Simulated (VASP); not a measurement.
# FeSi53 (a cell with a defect) in VASP: further runs, part 2 of 2

VASP 6.6.1.

**3. Single point, PBE, collinear spin**

INCAR

```
SYSTEM = FeSi53
  PREC = Accurate
  ENCUT = 520
  EDIFF = 1E-6
  ISMEAR = 0
  SIGMA = 0.05
  LREAL = Auto
  LASPH = .TRUE.
  NELM = 150
  ALGO = Normal
  ISIF = 2
  LWAVE = .FALSE.
  LCHARG = .FALSE.
  ISPIN = 2
  MAGMOM = 0.5 0 0 0 0 0 0 0 0 0 0 0 0 0 0 0 0 0 0 0 0 0 0 0 0 0 0 0.5 0.5 0 0.5 0 0 0 0 0 0.5 0 0 0 0 0 0 0 0 0 0 0 0 0 0 0 0 0
  LORBIT = 11
  LMAXMIX = 4
  GGA = PE
  NBANDS = 147
```

KPOINTS

```
regular mesh
0
G
  1 1 1
  0 0 0
```

POSCAR

```
FeSi53
1.0
    0.0000000000      8.1406800000      8.1406800000
    8.1406800000      0.0000000000      8.1406800000
    8.1406800000      8.1406800000      0.0000000000
Fe Si
1 53
Direct
    0.2502953424      0.2499541772      0.2499213238
    0.2512574882      0.2508513223      0.5809475719
    0.2512205397      0.2508847356      0.9170060301
    0.2512462499      0.5809933159      0.2508172469
    0.2502654780      0.5832684591      0.5832371191
    0.2512405286      0.5810101670      0.9169460552
    0.2512246743      0.9170300439      0.2508465304
    0.2512327787      0.9169876711      0.5809598053
    0.2504806114      0.9165577911      0.9165013978
    0.5813559595      0.2508844632      0.2508555776
    0.5836362270      0.2499267690      0.5832588432
    0.5813192913      0.2508957948      0.9170067559
    0.5836340482      0.5832810567      0.2498918128
    0.5836441489      0.5832772444      0.5832169325
    0.5836390843      0.5832694317      0.9165587200
    0.5813184083      0.9170512216      0.2508339122
    0.5836454802      0.9165956566      0.5832194238
    0.5836301639      0.9166130791      0.9165746405
    0.9173643723      0.2508808642      0.2508423189
    0.9174051146      0.2508611422      0.5809359132
    0.9169098683      0.2501012985      0.9164922158
    0.9174106350      0.5809824250      0.2508120735
    0.9169751012      0.5832574264      0.5832086090
    0.9169560452      0.5832676061      0.9165682105
    0.9169118994      0.9165526569      0.2500427179
    0.9169537800      0.9166039983      0.5832294362
    0.9168967041      0.9165584291      0.9165147570
    0.1705042126      0.1701820431      0.1701572984
    0.1705582643      0.1701182151      0.4892398193
    0.1670966480      0.1667405668      0.8331045189
    0.1705610822      0.4892813557      0.1700933543
    0.1666876393      0.5001979150      0.5001653199
    0.1666688950      0.5002285206      0.8329512136
    0.1670959552      0.8331663020      0.1666822964
    0.1666632494      0.8329810410      0.5001863528
    0.1670838277      0.8331529742      0.8331151312
    0.4896161908      0.1701928013      0.1701573892
    0.5006017394      0.1663123217      0.5001980556
    0.5005658365      0.1663320838      0.8329772667
    0.5005922799      0.5002259900      0.1662763106
    0.5002806892      0.4999405416      0.4999041700
    0.5005832913      0.5002403252      0.8329214545
    0.5005654911      0.8330020691      0.1662900999
    0.5005792761      0.8329829425      0.5001771955
    0.5005772606      0.8331855010      0.8331344947
    0.8335089478      0.1667363563      0.1666769108
    0.8333466180      0.1663198636      0.5001876386
    0.8334777849      0.1667484393      0.8330873575
    0.8333497238      0.5002248084      0.1662832021
    0.8333579296      0.5002089344      0.5001562528
    0.8335486423      0.5001959675      0.8331263829
    0.8334823502      0.8331352392      0.1667011303
    0.8335548943      0.8331780115      0.5001371947
    0.8335444825      0.8331821260      0.8331451743
```

Potentials or basis: VASP PAW PBE potentials, release 64 (Fe, Si).

Run with:

```bash
cat potpaw_PBE.64/Fe/POTCAR potpaw_PBE.64/Si/POTCAR > POTCAR
mpirun -np 1 vasp_gam > vasp.out
```

OUTCAR:

```text
SYSTEM = FeSi53
   PREC = Accurate
   ENCUT = 520
   EDIFF = 1E-6
   ISMEAR = 0
   LREAL = Auto
   LASPH = .TRUE.
   NELM = 150
   ISIF = 2
   ISPIN = 2
   LORBIT = 11
   GGA = PE

 ion  position               nearest neighbor table
   1  0.250  0.250  0.250-  29 2.25  37 2.25  31 2.25  28 2.25
   2  0.251  0.251  0.581-  38 2.34  32 2.34  30 2.37  29 2.38
   3  0.251  0.251  0.917-  33 2.34  39 2.34  30 2.37  28 2.38
   4  0.251  0.581  0.251-  40 2.34  32 2.34  34 2.37  31 2.38
   5  0.250  0.583  0.583-  35 2.35  33 2.35  32 2.35  41 2.35
   6  0.251  0.581  0.917-  42 2.34  33 2.34  36 2.37  31 2.38
[... 46 lines left out ...]
  53  0.834  0.833  0.500-  17 2.35  26 2.35  23 2.35  25 2.35
  54  0.834  0.833  0.833-  18 2.35  24 2.35  26 2.35  27 2.35

  LATTYP: Found a face centered cubic cell.
 ALAT       =    16.2813600000

  Lattice vectors:

 A1 = (   0.0000000000,   8.1406800000,   8.1406800000)
 A2 = (   8.1406800000,   0.0000000000,   8.1406800000)
 A3 = (   8.1406800000,   8.1406800000,   0.0000000000)

Analysis of symmetry for initial positions (statically):
=====================================================================
 Subroutine PRICEL returns:
 Original cell was already a primitive cell.

 Routine SETGRP: Setting up the symmetry group for a
 face centered cubic supercell.

 Subroutine GETGRP returns: Found  1 space group operations
 (whereof  1 operations were pure point group operations)
 out of a pool of 48 trial point group operations.

The static configuration has the point symmetry C_1 .

Analysis of symmetry for dynamics (positions and initial velocities):
=====================================================================
 Subroutine PRICEL returns:
 Original cell was already a primitive cell.

 Routine SETGRP: Setting up the symmetry group for a
 face centered cubic supercell.

 Subroutine GETGRP returns: Found  1 space group operations
 (whereof  1 operations were pure point group operations)
 out of a pool of 48 trial point group operations.

The dynamic configuration has the point symmetry C_1 .

Analysis of structural, dynamic, and magnetic symmetry:
=====================================================================
 Subroutine PRICEL returns:
 Original cell was already a primitive cell.

 Routine SETGRP: Setting up the symmetry group for a
 face centered cubic supercell.

 Subroutine GETGRP returns: Found  1 space group operations
 (whereof  1 operations were pure point group operations)
 out of a pool of 48 trial point group operations.

The overall configuration has the point symmetry C_1 .

 Subroutine INISYM returns: Found  1 space group operations
 (whereof  1 operations are pure point group operations),
 and found     1 'primitive' translations

----------------------------------------------------------------------------------------

                                     Primitive cell

  volume of cell :    1078.9766

  direct lattice vectors                    reciprocal lattice vectors
     0.000000000  8.140680000  8.140680000    -0.061419931  0.061419931  0.061419931
     8.140680000  0.000000000  8.140680000     0.061419931 -0.061419931  0.061419931
     8.140680000  8.140680000  0.000000000     0.061419931  0.061419931 -0.061419931

  length of vectors
    11.512660063 11.512660063 11.512660063     0.106382440  0.106382440  0.106382440

  position of ions in fractional coordinates (direct lattice)
     0.250295342  0.249954177  0.249921324
[... 175 lines left out ...]
   IALGO  =     38    algorithm
   IMIX   =      4    mixing-type and parameters
     AMIX     =   0.40;   BMIX     =  1.00
     AMIX_MAG =   1.60;   BMIX_MAG =  1.00
  volume/ion in A,a.u.               =      19.98       134.84
  Fermi-wavevector in a.u.,A,eV,Ry     =   0.963559  1.820863 12.632278  0.928446
  Thomas-Fermi vector in A             =   2.093115
   LORBIT       =     11    0 simple, 1 ext, 2 COOP (PROOUT), +10 PAW based schemes
   GGA     = PE    functional components
   LHFCALC =     F    Hartree Fock is set to
   AEXX    =    0.0000 exact exchange contribution
   IVDW    =     0    specifies the selected vdW correction
   LEPSILON=     F    determine dielectric tensor
   LRPA    =     F    only Hartree local field effects (RPA)
 spin polarized calculation
 Gauss-broadening in eV      SIGMA  =   0.05
  energy-cutoff  :      520.00
  volume of cell :     1078.98
 maximum number of plane-waves:     14562
 NGX is ok and might be reduce to    90

 number of electron     220.0000013 magnetization       0.7858082

 number of electron     220.0000011 magnetization      -0.0000034

 Free energy of the ion-electron system (eV)
  ---------------------------------------------------
  ext. energy  EPLUGINS =         0.00000000
  ---------------------------------------------------
  free energy    TOTEN  =      -279.96196915 eV

  energy without entropy =     -279.96196915  energy(sigma->0) =     -279.96196915

 E-fermi :   5.9109     XC(G=0):  -9.3753

 val. band max:        5.6322554654   @ k =   0.0000   0.0000   0.0000
 cond. band min:       6.6187877005   @ k =   0.0000   0.0000   0.0000
 fundamental gap:      0.9865322352
 Fermi energy:         5.9108877030

 spin component 1

 k-point     1 :       0.0000    0.0000    0.0000
  band No.  band energies     occupation
      1      -6.0953      1.00000
      2      -4.7806      1.00000
      3      -4.7629      1.00000
      4      -4.7628      1.00000
      5      -4.7628      1.00000
      6      -4.7218      1.00000
[... 114 lines left out ...]
    121       7.3874      0.00000
    122       7.3875      0.00000
 Fermi energy:         5.9108877030

 spin component 2

 k-point     1 :       0.0000    0.0000    0.0000
  band No.  band energies     occupation
      1      -6.0953      1.00000
      2      -4.7806      1.00000
      3      -4.7629      1.00000
      4      -4.7628      1.00000
      5      -4.7628      1.00000
      6      -4.7218      1.00000
[... 114 lines left out ...]
    121       7.3874      0.00000
    122       7.3875      0.00000
 [bands above 122 left out]

------------------------ aborting loop because EDIFF is reached ----------------------------------------

  FORCE on cell =-STRESS in cart. coord.  units (eV):
  Direction    XX          YY          ZZ          XY          YZ          ZX
  --------------------------------------------------------------------------------------
  -------------------------------------------------------------------------------------
  Total       20.8925068     20.8939488     20.8936753     -0.0041403     -0.0009470     -0.0042177
  in kB       31.0233783     31.0255195     31.0251133     -0.0061480     -0.0014062     -0.0062629
  external PRESSURE =      31.0246704 kB  Pullay stress =       0.0000000 kB

 VOLUME and BASIS-vectors are now :
 -----------------------------------------------------------------------------
  energy-cutoff  :      520.00
  volume of cell :     1078.98
      direct lattice vectors                 reciprocal lattice vectors
     0.000000000  8.140680000  8.140680000    -0.061419931  0.061419931  0.061419931
     8.140680000  0.000000000  8.140680000     0.061419931 -0.061419931  0.061419931
     8.140680000  8.140680000  0.000000000     0.061419931  0.061419931 -0.061419931

 POSITION                                       TOTAL-FORCE (eV/Angst)
 -----------------------------------------------------------------------------------
      4.06933      4.07210      4.07237        -0.001777      0.000628      0.001282
      6.77141      6.77472      4.08751        -0.004124     -0.003602      0.000108
      9.50742      9.51016      4.08748         0.003007      0.004535     -0.000864
      6.77150      4.08714      6.77500        -0.003542      0.000074     -0.001994
      9.49615      6.78528      6.78553         0.000293     -0.000717     -0.000892
     12.19438      9.50983      6.77509         0.000534      0.005399     -0.003773
[... 46 lines left out ...]
     10.85409     10.85716     13.56834        -0.000316     -0.000169      0.000423
     13.56504     13.56799     13.56829         0.001064      0.000358      0.000346
 -----------------------------------------------------------------------------------
    total drift:                                0.030088     -0.033431     -0.041548

  FREE ENERGIE OF THE ION-ELECTRON SYSTEM (eV)
  ---------------------------------------------------
  free  energy   TOTEN  =      -279.9619691478 eV

  energy  without entropy=     -279.9619691478  energy(sigma->0) =     -279.96196915

 total charge

# of ion       s       p       d       tot
------------------------------------------
    1        0.486   0.368   6.584   7.437
    2        0.731   0.964   0.000   1.695
    3        0.731   0.964   0.000   1.695
    4        0.731   0.964   0.000   1.695
    5        0.720   0.983   0.000   1.703
    6        0.731   0.964   0.000   1.695
[... 46 lines left out ...]
   53        0.718   0.988   0.000   1.706
   54        0.718   0.988   0.000   1.706
--------------------------------------------------
tot         38.939  52.012   6.584  97.535

 magnetization (x)

# of ion       s       p       d       tot
------------------------------------------
    1        0.000  -0.000   0.000   0.000
    2       -0.000  -0.000   0.000  -0.000
    3       -0.000  -0.000   0.000  -0.000
    4       -0.000  -0.000   0.000  -0.000
    5        0.000   0.000   0.000   0.000
    6       -0.000  -0.000   0.000  -0.000
[... 46 lines left out ...]
   53       -0.000  -0.000   0.000  -0.000
   54       -0.000  -0.000   0.000  -0.000
--------------------------------------------------
tot         -0.000  -0.000   0.000   0.000
```

Run time: 12 min. Hardware: 1 thread of Intel Xeon 6975P-C (Granite Rapids), shared host; peak memory 1.7 GiB.

What came out:

```
Free energy                                           : -279.9620 eV
Pressure                                              : 3.1 GPa
Largest force                                         : 0.026 eV/Å
Band gap on the k mesh                                : 0.99 eV
Net moment                                            : 0.00 μB per cell
Valence electrons inside the program's atomic spheres : Fe 7.44; Si 1.70, 1.71, 1.68, 1.69 (each value once)
```

Forces on the atoms (eV/Å):
```
Fe  -0.002  0.001  0.001
Si  -0.004 -0.004  0.000
Si   0.003  0.005 -0.001
Si  -0.004  0.000 -0.002
Si   0.000 -0.001 -0.001
Si   0.001  0.005 -0.004
Si   0.004 -0.001  0.005
Si   0.000 -0.003  0.005
Si   0.001 -0.002 -0.002
Si  -0.003 -0.003 -0.003
Si   0.001 -0.001 -0.001
Si   0.002  0.003 -0.003
Si   0.001 -0.001  0.000
Si   0.000 -0.001 -0.001
Si   0.001 -0.001  0.000
Si   0.002 -0.002  0.003
Si   0.001  0.000 -0.001
Si   0.000 -0.001 -0.001
Si  -0.002  0.005  0.005
Si  -0.005  0.001  0.005
Si   0.000  0.000 -0.002
Si  -0.004  0.004  0.002
Si   0.002 -0.001 -0.001
Si   0.000 -0.002 -0.001
Si   0.000 -0.001  0.000
Si   0.001 -0.001 -0.002
Si   0.001  0.000  0.000
Si  -0.015 -0.015 -0.015
Si   0.017  0.014 -0.015
Si   0.000  0.000 -0.003
Si   0.015 -0.016  0.014
Si   0.000  0.000  0.000
Si   0.000  0.001  0.000
Si  -0.001 -0.002 -0.001
Si   0.000  0.001  0.001
Si   0.003 -0.001  0.000
Si  -0.016  0.014  0.015
Si   0.000  0.000  0.000
Si   0.000  0.000  0.000
Si   0.000  0.000  0.001
Si   0.000  0.000  0.000
Si   0.000  0.001  0.000
Si  -0.001  0.001  0.000
Si   0.000  0.001  0.000
Si   0.001 -0.001 -0.001
Si  -0.002  0.000  0.000
Si   0.000  0.000  0.001
Si   0.001  0.004  0.000
Si   0.000  0.000 -0.001
Si   0.000  0.001  0.000
Si   0.000  0.001 -0.001
Si   0.001  0.000  0.004
Si   0.000  0.000  0.000
Si   0.001  0.000  0.000
```

Caveat: the k points lie up to 0.67 Å⁻¹ apart.
